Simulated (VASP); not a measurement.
# GaSb (P4/nmm) in VASP: relaxation of cell and atoms with PBE

Aim: the relaxation of cell and atoms of GaSb with PBE.

Everything below comes from runs of VASP 6.6.1. Logs are shortened: lines on timing, memory, paths and dates and some standing lists are left out, and cuts for length are marked.

## (1) The cell of the first run

Symmetry: P4/nmm, No. 129, tetragonal system. Conventional cell: a = 4.638 Å, b = 4.638 Å, c = 4.675 Å, α = 90.00°, β = 90.00°, γ = 90.00°. Within 3.9 Å of Ga (site symmetry -4m2) lie 8 Sb at 2.96 to 3.66 Å and 4 Ga at 3.28 Å. Sb (site symmetry 4mm) has 8 Ga at 2.96 to 3.66 Å and 4 Sb at 3.43 Å within 3.9 Å.

## (2) Relaxation of cell and atoms, PBE

Contents of INCAR:

```
SYSTEM = GaSb
PREC     = Accurate       ! precision mode
ENCUT    = 500            ! plane-wave cutoff, eV
EDIFF    = 1E-7           ! SCF threshold, eV
ISMEAR   = 0              ! smearing method
SIGMA    = 0.1            ! smearing width, eV
LREAL    = .FALSE.        ! projectors in reciprocal space
LASPH    = .TRUE.         ! aspherical terms in the spheres
NELM     = 120            ! most SCF steps
ALGO     = Normal         ! electronic algorithm
ISIF     = 3              ! what is computed and relaxed
LWAVE    = .FALSE.        ! write WAVECAR
LCHARG   = .FALSE.        ! write CHGCAR
GGA      = PE             ! functional
IBRION   = 2              ! ionic algorithm
NSW      = 80             ! ionic steps
EDIFFG   = -0.01          ! ionic threshold
GGA_COMPAT= .FALSE.      
NELMIN   = 4
```

Contents of KPOINTS:

```
regular mesh
0
G
  10 10 10
  0 0 0
```

Contents of POSCAR:

```
GaSb
1.0
    4.6375825458      0.0000000000      0.0000000000
    0.0000000000      4.6375825458      0.0000000000
    0.0000000000      0.0000000000      4.6747893442
Ga Sb
2 2
Direct
    0.5000000000      0.5000000000      0.0000000000
    0.0000000000      0.0000000000      0.0000000000
    0.5000000000      0.0000000000      0.3939099258
    0.0000000000      0.5000000000      0.6060900742
```

Potentials or basis: VASP PAW PBE potentials, release 64 (Ga_d, Sb).

Run with:

```console
$ cat potpaw_PBE.64/Ga_d/POTCAR potpaw_PBE.64/Sb/POTCAR > POTCAR
$ mpirun -np 1 vasp_std > vasp.out
```

OUTCAR:

```text
SYSTEM = GaSb
   PREC = Accurate
   ENCUT = 500
   EDIFF = 1E-7
   ISMEAR = 0
   LREAL = .FALSE.
   LASPH = .TRUE.
   NELM = 120
   ISIF = 3
   GGA = PE
   IBRION = 2
   NSW = 80
   EDIFFG = -0.01
   NELMIN = 4

 ion  position               nearest neighbor table
   1  0.500  0.500  0.000-   3 2.96   4 2.96   3 2.96   4 2.96
   2  0.000  0.000  0.000-   3 2.96   4 2.96   4 2.96   3 2.96
   3  0.500  0.000  0.394-   1 2.96   2 2.96   1 2.96   2 2.96   4 3.43   4 3.43   4 3.43   4 3.43

   4  0.000  0.500  0.606-   1 2.96   2 2.96   2 2.96   1 2.96   3 3.43   3 3.43   3 3.43   3 3.43

  LATTYP: Found a simple tetragonal cell.
 ALAT       =     4.6375825458
 C/A-ratio  =     1.0080228865

  Lattice vectors:

 A1 = (   4.6375825458,   0.0000000000,   0.0000000000)
 A2 = (   0.0000000000,   4.6375825458,   0.0000000000)
 A3 = (   0.0000000000,   0.0000000000,   4.6747893442)

Analysis of symmetry for initial positions (statically):
=====================================================================
 Subroutine PRICEL returns:
 Original cell was already a primitive cell.

 Routine SETGRP: Setting up the symmetry group for a
 simple tetragonal supercell.

 Subroutine GETGRP returns: Found 16 space group operations
 (whereof  8 operations were pure point group operations)
 out of a pool of 16 trial point group operations.

The static configuration has the point symmetry D_2d.
 The point group associated with its full space group is D_4h.

Analysis of symmetry for dynamics (positions and initial velocities):
=====================================================================
 Subroutine PRICEL returns:
 Original cell was already a primitive cell.

 Routine SETGRP: Setting up the symmetry group for a
 simple tetragonal supercell.

 Subroutine GETGRP returns: Found 16 space group operations
 (whereof  8 operations were pure point group operations)
 out of a pool of 16 trial point group operations.

The dynamic configuration has the point symmetry D_2d.
 The point group associated with its full space group is D_4h.

 Subroutine INISYM returns: Found 16 space group operations
 (whereof  8 operations are pure point group operations),
 and found     1 'primitive' translations

----------------------------------------------------------------------------------------

                                     Primitive cell

  volume of cell :     100.5415

  direct lattice vectors                    reciprocal lattice vectors
     4.637582546  0.000000000  0.000000000     0.215629585  0.000000000  0.000000000
     0.000000000  4.637582546  0.000000000     0.000000000  0.215629585  0.000000000
     0.000000000  0.000000000  4.674789344     0.000000000  0.000000000  0.213913382

  length of vectors
     4.637582546  4.637582546  4.674789344     0.215629585  0.215629585  0.213913382

  position of ions in fractional coordinates (direct lattice)
     0.500000000  0.500000000  0.000000000
     0.000000000  0.000000000  0.000000000
     0.500000000  0.000000000  0.393909926
     0.000000000  0.500000000  0.606090074

  ion indices of the primitive-cell ions
   primitive index   ion index
                 1           1
                 2           2
                 3           3
                 4           4

----------------------------------------------------------------------------------------

 KPOINTS: regular mesh

Automatic generation of k-mesh.
 Grid dimensions read from file:
 generate k-points for:   10   10   10

 Generating k-lattice:

  Cartesian coordinates                     Fractional coordinates (reciprocal lattice)
     0.021562959  0.000000000  0.000000000     0.100000000  0.000000000  0.000000000
     0.000000000  0.021562959  0.000000000     0.000000000  0.100000000  0.000000000
     0.000000000  0.000000000  0.021391338     0.000000000  0.000000000  0.100000000

  Length of vectors
     0.021562959  0.021562959  0.021391338

  Shift w.r.t. Gamma in fractional coordinates (k-lattice)
     0.000000000  0.000000000  0.000000000

 Subroutine IBZKPT returns following result:
 ===========================================

 Found    126 irreducible k-points:

 Following reciprocal coordinates:
            Coordinates               Weight
  0.000000  0.000000  0.000000      1.000000
  0.100000  0.000000  0.000000      4.000000
  0.200000  0.000000  0.000000      4.000000
  0.300000  0.000000  0.000000      4.000000
  0.400000  0.000000  0.000000      4.000000
  0.500000  0.000000  0.000000      2.000000
[... 16 lines left out ...]
  0.100000  0.000000  0.100000      8.000000
  0.200000  0.000000  0.100000      8.000000
 [... further k-points ...]
   k-points           NKPTS =    126   k-points in BZ     NKDIM =    126   number of bands    NBANDS=     22
   number of dos      NEDOS =    301   number of ions     NIONS =      4
   total plane-waves  NPLWV =  46656
   dimension x,y,z NGX =    36 NGY =   36 NGZ =   36
   dimension x,y,z NGXF=    72 NGYF=   72 NGZF=   72
   ions per type =               2   2
   NGX,Y,Z   is equivalent  to a cutoff of  12.91, 12.91, 12.80 a.u.
   NGXF,Y,Z  is equivalent  to a cutoff of  25.81, 25.81, 25.60 a.u.
 SYSTEM =  GaSb
   PREC   = accura    normal or accurate (medium, high low for compatibility)
   ISTART =      0    job   : 0-new  1-cont  2-samecut
   ICHARG =      2    charge: 1-file 2-atom 10-const
   ISPIN  =      1    spin polarized calculation?
   LNONCOLLINEAR =      F non collinear calculations
   LSORBIT =      F    spin-orbit coupling
   LASPH  =      T    aspherical Exc in radial PAW
   ENCUT  =  500.0 eV  36.75 Ry    6.06 a.u.   8.46  8.46  8.52*2*pi/ulx,y,z
   NELM   =    120;   NELMIN=  4; NELMDL= -5     # of ELM steps
   EDIFF  = 0.1E-06   stopping-criterion for ELM
   LREAL  =      F    real-space projection
   EDIFFG = -.1E-01   stopping-criterion for IOM
   NSW    =     80    number of steps for IOM
   IBRION =      2    ionic relax: 0-MD 1-quasi-New 2-CG
   NFREE  =      1    steps in history (QN), initial steepest desc. (CG)
   ISIF   =      3    stress and relaxation
   ISYM   =      2    0-nonsym 1-usesym 2-fastsym
   POTIM  = 0.5000    time-step for ionic-motion
   TEBEG  =    0.0;   TEEND  =   0.0 temperature during run
   PSTRESS=    0.0 pullay stress
   NELECT =      36.0000    total number of electrons
   NUPDOWN=      -1.0000    fix difference up-down
   EMIN   =  10.00;   EMAX   =-10.00  energy-range for DOS
   EFERMI =   0.00;   METHOD = LEGACY
   ISMEAR =     0;   SIGMA  =   0.10  broadening in eV -4-tet -1-fermi 0-gaus
   EFERMI_NEDOS =   21; number of points for ismear=-14 and -15
   IALGO  =     38    algorithm
   IMIX   =      4    mixing-type and parameters
     AMIX     =   0.40;   BMIX     =  1.00
     AMIX_MAG =   1.60;   BMIX_MAG =  1.00
  volume/ion in A,a.u.               =      25.14       169.62
  Fermi-wavevector in a.u.,A,eV,Ry     =   1.162502  2.196811 18.387076  1.351412
  Thomas-Fermi vector in A             =   2.299063
   LORBIT       =      0    0 simple, 1 ext, 2 COOP (PROOUT), +10 PAW based schemes
   GGA     = PE    functional components
   LHFCALC =     F    Hartree Fock is set to
   AEXX    =    0.0000 exact exchange contribution
   IVDW    =     0    specifies the selected vdW correction
   LEPSILON=     F    determine dielectric tensor
   LRPA    =     F    only Hartree local field effects (RPA)
 conjugate gradient relaxation of ions
 non-spin polarized calculation
 Gauss-broadening in eV      SIGMA  =   0.10
  energy-cutoff  :      500.00
  volume of cell :      100.54
 maximum number of plane-waves:      2570
 NGX is ok and might be reduce to    36
   NGX = 17   NGY = 17   NGZ = 17

--------------------------------------- Ionic step        1  -------------------------------------------

 number of electron      35.9999982 magnetization

 Free energy of the ion-electron system (eV)
  ---------------------------------------------------
  ext. energy  EPLUGINS =         0.00000000
  ---------------------------------------------------
  free energy    TOTEN  =       -13.91043782 eV

  energy without entropy =      -13.90598710  energy(sigma->0) =      -13.90821246

------------------------ aborting loop because EDIFF is reached ----------------------------------------

  FORCE on cell =-STRESS in cart. coord.  units (eV):
  Direction    XX          YY          ZZ          XY          YZ          ZX
  --------------------------------------------------------------------------------------
  -------------------------------------------------------------------------------------
  Total       -0.5404108     -0.5404108     -1.0986854      0.0000000      0.0000000      0.0000000
  in kB       -8.6117067     -8.6117067    -17.5080832      0.0000000      0.0000000      0.0000000
  external PRESSURE =     -11.5771655 kB  Pullay stress =       0.0000000 kB
[... 95 lines left out ...]
  FREE ENERGIE OF THE ION-ELECTRON SYSTEM (eV)
  ---------------------------------------------------
  free  energy   TOTEN  =       -13.9453615708 eV

  energy  without entropy=      -13.9427066747  energy(sigma->0) =      -13.94403412

 E-fermi :   5.9272     XC(G=0): -10.0372

 val. band max:        5.9240014693   @ k =   0.1000   0.0000   0.2000
 cond. band min:       5.9373206866   @ k =   0.3000   0.0000   0.3000
 fundamental gap:      0.0133192173
 Fermi energy:         5.9271639450

 k-point     1 :       0.0000    0.0000    0.0000
  band No.  band energies     occupation
      1      -8.8252      2.00000
      2      -8.8144      2.00000
      3      -8.7718      2.00000
      4      -8.7695      2.00000
      5      -8.7695      2.00000
      6      -8.7289      2.00000
[... 574 lines left out ...]
      6      -8.7348      2.00000
[... 14 lines left out ...]
     21       8.5175      0.00000
     22       9.4773      0.00000

 [... further k-points ...]

[... ionic steps 4 to 15 ...]

--------------------------------------- Ionic step       16  -------------------------------------------

 number of electron      36.0000023 magnetization

------------------------ aborting loop because EDIFF is reached ----------------------------------------

  FORCE on cell =-STRESS in cart. coord.  units (eV):
  Direction    XX          YY          ZZ          XY          YZ          ZX
  --------------------------------------------------------------------------------------
  -------------------------------------------------------------------------------------
  Total        0.0646366      0.0646366      0.0055071      0.0000000      0.0000000      0.0000000
  in kB        1.0080406      1.0080406      0.0858854      0.0000000      0.0000000      0.0000000
  external PRESSURE =       0.7006555 kB  Pullay stress =       0.0000000 kB
[... 61 lines left out ...]
  energy  without entropy=      -14.0096252641  energy(sigma->0) =      -14.01324890

--------------------------------------- Ionic step       18  -------------------------------------------

 number of electron      36.0000022 magnetization

 Free energy of the ion-electron system (eV)
  ---------------------------------------------------
  ext. energy  EPLUGINS =         0.00000000
  ---------------------------------------------------
  free energy    TOTEN  =       -14.01696404 eV

  energy without entropy =      -14.00968063  energy(sigma->0) =      -14.01332233

 E-fermi :   5.6932     XC(G=0):  -9.8669

 val. band max:        5.6930375204   @ k =   0.1000   0.0000   0.2000
 cond. band min:       5.7011486099   @ k =   0.1000   0.1000   0.2000
 fundamental gap:      0.0081110895
 Fermi energy:         5.6932324951

 k-point     1 :       0.0000    0.0000    0.0000
  band No.  band energies     occupation
      1      -9.1583      2.00000
      2      -9.1506      2.00000
      3      -9.0896      2.00000
      4      -9.0896      2.00000
      5      -9.0892      2.00000
      6      -9.0389      2.00000
[... 574 lines left out ...]
      6      -9.0463      2.00000
[... 14 lines left out ...]
     21       8.1159      0.00000
     22       9.0972      0.00000

 [... further k-points ...]

------------------------ aborting loop because EDIFF is reached ----------------------------------------

  FORCE on cell =-STRESS in cart. coord.  units (eV):
  Direction    XX          YY          ZZ          XY          YZ          ZX
  --------------------------------------------------------------------------------------
  -------------------------------------------------------------------------------------
  Total       -0.0030435     -0.0030435     -0.0248901      0.0000000      0.0000000      0.0000000
  in kB       -0.0473286     -0.0473286     -0.3870561      0.0000000      0.0000000      0.0000000
  external PRESSURE =      -0.1605711 kB  Pullay stress =       0.0000000 kB
[... 19 lines left out ...]
  FREE ENERGIE OF THE ION-ELECTRON SYSTEM (eV)
  ---------------------------------------------------
  free  energy   TOTEN  =       -14.0169640417 eV

  energy  without entropy=      -14.0096806279  energy(sigma->0) =      -14.01332233

 reached required accuracy - stopping structural energy minimisation
```

Run time: 54 min. Hardware: 1 thread of Oxide Virtual Turin-like, shared host; peak memory 0.36 GiB.

What came out:

| Item | Value |
| --- | --- |
| Free energy | -14.0170 eV |
| Relaxed volume | 25.76 Å³/atom |
| Relaxed cell | a = 4.551 Å, b = 4.551 Å, c = 4.975 Å, α = 90.00°, β = 90.00°, γ = 90.00° |
| Space group after relaxing (to 0.1 Å) | P4/nmm (No. 129) |
| Energy gained by relaxing | 26.6 meV/atom |
| Ionic steps | 18 |
| Pressure after relaxing | 0.0 GPa |
| Band gap on the k mesh | zero (bands 18 and 19 overlap by 2.23 eV) |

The path:
```tsv
step	energy change (eV)	largest force (eV/Å)	pressure (GPa)	volume (Å³)
1	0.0000	0.4724	-1.16	100.54
2	-0.0306	0.3978	0.22	97.92
3	-0.0349	0.3321	1.03	96.58
4	-0.0579	0.2237	0.81	97.34
5	-0.0720	0.0402	0.52	98.56
6	-0.0812	0.0909	-0.29	100.36
7	-0.0823	0.1154	-0.68	101.31
8	-0.0887	0.1093	-0.52	101.25
9	-0.0979	0.1044	-0.15	101.08
10	-0.0982	0.0751	0.72	100.58
11	-0.1011	0.0917	0.29	100.84
12	-0.1035	0.0883	0.06	101.66
13	-0.1046	0.0862	-0.17	102.47
14	-0.1047	0.0856	-0.27	102.81
15	-0.1064	0.0136	0.04	102.74
16	-0.1064	0.0071	0.07	102.73
17	-0.1064	0.0054	0.09	102.73
18	-0.1065	0.0002	-0.02	103.03
```

Final structure:
```
CELL_PARAMETERS angstrom
4.55087 0.00000 0.00000
0.00000 4.55087 0.00000
0.00000 0.00000 4.97478
ATOMIC_POSITIONS crystal
Ga 0.50000 0.50000 0.00000
Ga 0.00000 0.00000 0.00000
Sb 0.50000 0.00000 0.34284
Sb 0.00000 0.50000 0.65716
```

Levels at points of the mesh, in eV from the Fermi level:
```tsv
k point	band 15	band 16	band 17	band 18	band 19	band 20	band 21	band 22
(0.00, 0.00, 0.00)	-3.17	-3.10	-1.04	1.04	1.04	1.80	2.77	3.30
(0.50, 0.00, 0.00)	-2.42	-2.42	-1.48	-1.48	1.20	1.20	3.64	3.64
(0.50, 0.50, 0.00)	-1.56	-1.56	-0.93	-0.93	0.38	0.38	1.32	1.32
(0.00, 0.00, 0.50)	-1.91	-1.91	-1.46	-1.46	-1.19	1.35	2.91	4.17
(0.50, 0.00, 0.50)	-1.00	-1.00	-0.22	-0.22	0.02	0.02	2.45	2.45
(0.50, 0.50, 0.50)	-3.97	-3.97	-3.46	-3.46	5.08	5.08	5.66	5.66
```

Caveat: spin-orbit coupling is left out, which moves the levels of the heavy elements.
